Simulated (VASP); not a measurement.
A run of VASP 6.6.1 is set up as follows.

The input INCAR:

```
PREC = Accurate
ENCUT = 500
EDIFF = 1E-7
ISMEAR = -1
SIGMA = 0.1
LREAL = F
LASPH = T
NELM = 120
ALGO = Normal
ISIF = 3
LWAVE = F
LCHARG = F
GGA = CA
IBRION = 2
NSW = 80
EDIFFG = -0.01
PSTRESS = 200.0
GGA_COMPAT = F
NELMIN = 4
```

File KPOINTS:

```
regular mesh
0
Gamma
  5 5 5
```

The input POSCAR:

```
Ti3Ag
1.0
    4.4700000000      0.0000000000      0.0000000000
    0.0000000000      4.4700000000      0.0000000000
    0.0000000000      0.0000000000      4.4700000000
Ag Ti
1 3
Direct
    0.0000000000      0.0000000000      0.0000000000
    0.5000000000      0.0000000000      0.0000000000
    0.0000000000      0.0000000000      0.5000000000
    0.0000000000      0.5000000000      0.0000000000
```

Potentials or basis: VASP PAW LDA potentials, release 64 (Ag, Ti_sv).

Command:

```bash
$ cat potpaw_LDA.64/Ag/POTCAR potpaw_LDA.64/Ti_sv/POTCAR > POTCAR
$ mpirun -np 1 vasp_std > vasp.out
```

Estimate the relaxed cell.

a = 4.525 Å, b = 4.525 Å, c = 4.525 Å, α = 90.00°, β = 90.00°, γ = 90.00°.

What does it give for the space group after relaxing (to 0.1 Å)?

Pm-3m (No. 221).

What does it give for the band gap on the k mesh?

Zero (an odd number of electrons rules out a gap without spin polarisation).

What does it give for the relaxed volume?

23.16 Å³/atom.

The path:
| step | energy change (eV) | largest force (eV/Å) | pressure (GPa) | volume (Å³) |
| --- | --- | --- | --- | --- |
| 1 | 0.0000 | 0.0000 | 25.33 | 89.31 |
| 2 | -1.1112 | 0.0000 | 11.50 | 99.27 |
| 3 | -0.4764 | 0.0000 | 19.89 | 92.70 |
| 4 | -0.4671 | 0.0000 | 19.99 | 92.63 |

Caveat: the cell is relaxed towards a set pressure, so the run minimises the enthalpy, not the energy.

The LDA cell relaxation behind this (4 atoms in its input) took 1.9 min of wall time on one MPI rank of Intel Xeon (Emerald Rapids). The host was shared with other jobs.
